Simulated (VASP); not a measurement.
# MgS in VASP: a series of runs

The runs below take MgS through single point, with PBE.

Program: VASP 6.6.1. These are calculated values, not measurements. Logs are shortened: lines on timing, memory, paths and dates and some standing lists are left out, and cuts for length are marked.

### Step 1. The cell of the first run

The cell holds layers a few Å apart, 4 atoms: a = 3.679 Å, b = 3.679 Å, c = 9.960 Å, α = 68.32°, β = 68.32°, γ = 60.00°.

### Step 2. Single point, PBE

Contents of INCAR:

```
SYSTEM = MgS
ALGO = Normal ; EDIFF = 1E-6
ENCUT = 520 ; GGA = PE
GGA_COMPAT = .False. ; ISIF = 2
ISMEAR = 1 ; LASPH = .True.
LCHARG = .False. ; LREAL = .False.
LWAVE = .False. ; NBANDS = 16
NELM = 120 ; NELMDL = -8
PREC = Accurate ; SIGMA = 0.15
```

Contents of KPOINTS:

```
k-points
0
Gamma
  5 5 5
  0 0 0
```

Contents of POSCAR:

```
MgS
1.0
    0.0000000000      2.6016500000      2.6016500000
    2.6016500000      0.0000000000      2.6016500000
    6.9353508076      6.9353508076     -1.7320508076
Mg S
2 2
Direct
    0.0000000000      0.0000000000      0.0000000000
    0.1110093117      0.1110093117      0.3334860324
    0.5555046559      0.5555046559      0.1667430162
    0.6665139676      0.6665139676      0.5002290486
```

Potentials or basis: VASP PAW PBE potentials, release 64 (Mg, S).

On the command line:

```sh
cat potpaw_PBE.64/Mg/POTCAR potpaw_PBE.64/S/POTCAR > POTCAR
mpirun -np 1 vasp_std > vasp.out
```

OUTCAR:

```text
SYSTEM = MgS
   EDIFF = 1E-6
   ENCUT = 520
   GGA = PE
   ISIF = 2
   ISMEAR = 1
   LASPH = .True.
   LREAL = .False.
   NELM = 120
   NELMDL = -8
   PREC = Accurate

 ion  position               nearest neighbor table
   1  0.000  0.000  0.000-   3 2.60   3 2.60   3 2.60
   2  0.111  0.111  0.333-   3 2.60   3 2.60   4 2.60   4 2.60   4 2.60   3 2.60
   3  0.556  0.556  0.167-   1 2.60   2 2.60   2 2.60   1 2.60   1 2.60   2 2.60
   4  0.667  0.667  0.500-   2 2.60   2 2.60   2 2.60

  LATTYP: Found a trigonal (rhomboedric) cell.
 ALAT       =     9.2553236682
 COS(alpha) =     0.9209840950

  Lattice vectors:

 A1 = (   6.9353508076,   4.3337008076,  -4.3337008076)
 A2 = (   4.3337008076,   4.3337008076,  -6.9353508076)
 A3 = (   4.3337008076,   6.9353508076,  -4.3337008076)

Analysis of symmetry for initial positions (statically):
=====================================================================
 Subroutine PRICEL returns:
 Original cell was already a primitive cell.

 Routine SETGRP: Setting up the symmetry group for a
 trigonal (rhombohedral) supercell.

 Subroutine GETGRP returns: Found  6 space group operations
 (whereof  6 operations were pure point group operations)
 out of a pool of 12 trial point group operations.

The static configuration has the point symmetry C_3v.

Analysis of symmetry for dynamics (positions and initial velocities):
=====================================================================
 Subroutine PRICEL returns:
 Original cell was already a primitive cell.

 Routine SETGRP: Setting up the symmetry group for a
 trigonal (rhombohedral) supercell.

 Subroutine GETGRP returns: Found  6 space group operations
 (whereof  6 operations were pure point group operations)
 out of a pool of 12 trial point group operations.

The dynamic configuration has the point symmetry C_3v.

 Subroutine INISYM returns: Found  6 space group operations
 (whereof  6 operations are pure point group operations),
 and found     1 'primitive' translations

----------------------------------------------------------------------------------------

                                     Primitive cell

  volume of cell :     105.6085

  direct lattice vectors                    reciprocal lattice vectors
[... 84 lines left out ...]
   NELM   =    120;   NELMIN=  2; NELMDL= -8     # of ELM steps
   EDIFF  = 0.1E-05   stopping-criterion for ELM
   LREAL  =      F    real-space projection
   EDIFFG = 0.1E-04   stopping-criterion for IOM
   NSW    =      0    number of steps for IOM
   IBRION =     -1    ionic relax: 0-MD 1-quasi-New 2-CG
   NFREE  =      0    steps in history (QN), initial steepest desc. (CG)
   ISIF   =      2    stress and relaxation
   ISYM   =      2    0-nonsym 1-usesym 2-fastsym
   POTIM  = 0.5000    time-step for ionic-motion
   TEBEG  =    0.0;   TEEND  =   0.0 temperature during run
   PSTRESS=    0.0 pullay stress
   NELECT =      16.0000    total number of electrons
   NUPDOWN=      -1.0000    fix difference up-down
   EMIN   =  10.00;   EMAX   =-10.00  energy-range for DOS
   EFERMI =   0.00;   METHOD = LEGACY
   ISMEAR =     1;   SIGMA  =   0.15  broadening in eV -4-tet -1-fermi 0-gaus
   EFERMI_NEDOS =   21; number of points for ismear=-14 and -15
   IALGO  =     38    algorithm
   IMIX   =      4    mixing-type and parameters
     AMIX     =   0.40;   BMIX     =  1.00
     AMIX_MAG =   1.60;   BMIX_MAG =  1.00
  volume/ion in A,a.u.               =      26.40       178.17
  Fermi-wavevector in a.u.,A,eV,Ry     =   0.872734  1.649228 10.363074  0.761664
  Thomas-Fermi vector in A             =   1.992025
   LORBIT       =      0    0 simple, 1 ext, 2 COOP (PROOUT), +10 PAW based schemes
   GGA     = PE    functional components
   LHFCALC =     F    Hartree Fock is set to
   AEXX    =    0.0000 exact exchange contribution
   IVDW    =     0    specifies the selected vdW correction
   LEPSILON=     F    determine dielectric tensor
   LRPA    =     F    only Hartree local field effects (RPA)
 non-spin polarized calculation
 Methfessel and Paxton  Order N= 1 SIGMA  =   0.15
  energy-cutoff  :      520.00
  volume of cell :      105.61
 maximum number of plane-waves:      2859
   NGX = 13   NGY = 13   NGZ = 37

 number of electron      16.0000000 magnetization

 Free energy of the ion-electron system (eV)
  ---------------------------------------------------
  ext. energy  EPLUGINS =         0.00000000
  ---------------------------------------------------
  free energy    TOTEN  =       -13.80299301 eV

  energy without entropy =      -13.80005486  energy(sigma->0) =      -13.80201363

 E-fermi :   1.8780     XC(G=0):  -7.8265

 val. band max:        1.8777004786   @ k =  -0.2000  -0.2000   0.2000
 cond. band min:       1.9128819546   @ k =   0.2000   0.2000   0.0000
 fundamental gap:      0.0351814759
 Fermi energy:         1.8780183865

 k-point     1 :       0.0000    0.0000    0.0000
  band No.  band energies     occupation
      1     -12.1723      2.00000
      2      -9.5888      2.00000
      3      -3.6817      2.00000
      4      -0.3757      2.00000
      5      -0.3757      2.00000
      6      -0.0085      2.00000
[... 338 lines left out ...]
      3      -3.9086      2.00000
      4      -2.5509      2.00000
      5      -1.1851      2.00000
      6      -0.6686      2.00000
[... 8 lines left out ...]
     15       8.7821      0.00000
     16      10.0342      0.00000

------------------------ aborting loop because EDIFF is reached ----------------------------------------

  FORCE on cell =-STRESS in cart. coord.  units (eV):
  Direction    XX          YY          ZZ          XY          YZ          ZX
  --------------------------------------------------------------------------------------
  -------------------------------------------------------------------------------------
  Total       -1.2678981     -1.2678981     -1.2678981     -0.4006595      0.4006595      0.4006595
  in kB      -19.2351681    -19.2351681    -19.2351681     -6.0783684      6.0783684      6.0783684
  external PRESSURE =     -19.2351681 kB  Pullay stress =       0.0000000 kB

 VOLUME and BASIS-vectors are now :
 -----------------------------------------------------------------------------
  energy-cutoff  :      520.00
  volume of cell :      105.61
      direct lattice vectors                 reciprocal lattice vectors
     0.000000000  2.601650000  2.601650000    -0.170851323  0.213520134  0.170851323
     2.601650000  0.000000000  2.601650000     0.213520134 -0.170851323  0.170851323
     6.935350808  6.935350808 -1.732050808     0.064091256  0.064091256 -0.064091256

 POSITION                                       TOTAL-FORCE (eV/Angst)
 -----------------------------------------------------------------------------------
      0.00000      0.00000      0.00000         0.317471      0.317471     -0.317471
      2.60165      2.60165     -0.00000         0.984314      0.984314     -0.984314
      2.60165      2.60165      2.60165        -0.895571     -0.895571      0.895571
      5.20330      5.20330      2.60165        -0.406214     -0.406214      0.406214
 -----------------------------------------------------------------------------------
    total drift:                                0.000059      0.000059     -0.000059

  FREE ENERGIE OF THE ION-ELECTRON SYSTEM (eV)
  ---------------------------------------------------
  free  energy   TOTEN  =       -13.8029930078 eV

  energy  without entropy=      -13.8000548615  energy(sigma->0) =      -13.80201363
```

Run time: 50 s. Hardware: 1 thread of Intel Xeon 8481C, shared host; peak memory 0.24 GiB.

Results:

| Quantity | Value |
| --- | --- |
| Free energy | -13.8030 eV |
| Largest force | 1.705 eV/Å |
| Band gap on the k mesh | zero (bands 8 and 9 overlap by 0.27 eV) |

Forces in eV/Å, atoms in the order of the input:
```
Mg   0.317  0.317 -0.317
Mg   0.984  0.984 -0.984
S   -0.896 -0.896  0.896
S   -0.406 -0.406  0.406
```

Caveat: the k points lie up to 0.40 Å⁻¹ apart.

### Step 3. Single point, PBE

This run uses another cell than the first one, of 18.34 Å³/atom.

Contents of INCAR:

```
SYSTEM = MgS
PREC = Accurate ; ENCUT = 520
EDIFF = 1E-6 ; ISMEAR = 1
SIGMA = 0.15 ; LREAL = .False.
LASPH = .True. ; NELM = 120
ALGO = Normal ; ISIF = 2
LWAVE = .False. ; LCHARG = .False.
GGA = PE ; NBANDS = 16
GGA_COMPAT = .False. ; NELMDL = -8
```

Contents of KPOINTS:

```
Automatic mesh
0
Gamma
  5 5 5
  0 0 0
```

Contents of POSCAR:

```
MgS
1.0
    0.0000000000      2.6016500000      2.6016500000
    2.6016500000      0.0000000000      2.6016500000
    5.3476375673      5.3476375673     -0.1443375673
Mg S
2 2
Direct
    0.0000000000      0.0000000000      0.0000000000
    0.0133157495      0.0133157495      0.4800263758
    0.5066578747      0.5066578747      0.2400131879
    0.5199736242      0.5199736242      0.7200395636
```

Potentials or basis: VASP PAW PBE potentials, release 64 (Mg, S).

On the command line:

```sh
cat potpaw_PBE.64/Mg/POTCAR potpaw_PBE.64/S/POTCAR > POTCAR
mpirun -np 1 vasp_std > vasp.out
```

Wall time 32 s (1 thread of Intel Xeon 8481C, shared host); peak memory 0.2 GiB.

The run converged. Its results:

```
Free energy            : -16.8714 eV
Largest force          : 0.726 eV/Å
Band gap on the k mesh : 2.74 eV
```

Forces on the atoms (eV/Å):
```
Mg  -0.419 -0.419  0.419
Mg   0.314  0.314 -0.314
S   -0.254 -0.254  0.254
S    0.360  0.360 -0.360
```

Levels at points of the mesh, in eV from the valence-band top:
```
           k point  band 6  band 7  band 8  band 9  band 10  band 11
(0.00, 0.00, 0.00)   -0.54    0.00    0.00    2.99     4.45     6.76
```

The gap in the log of VASP goes by the Fermi energy; the results here count the filled bands.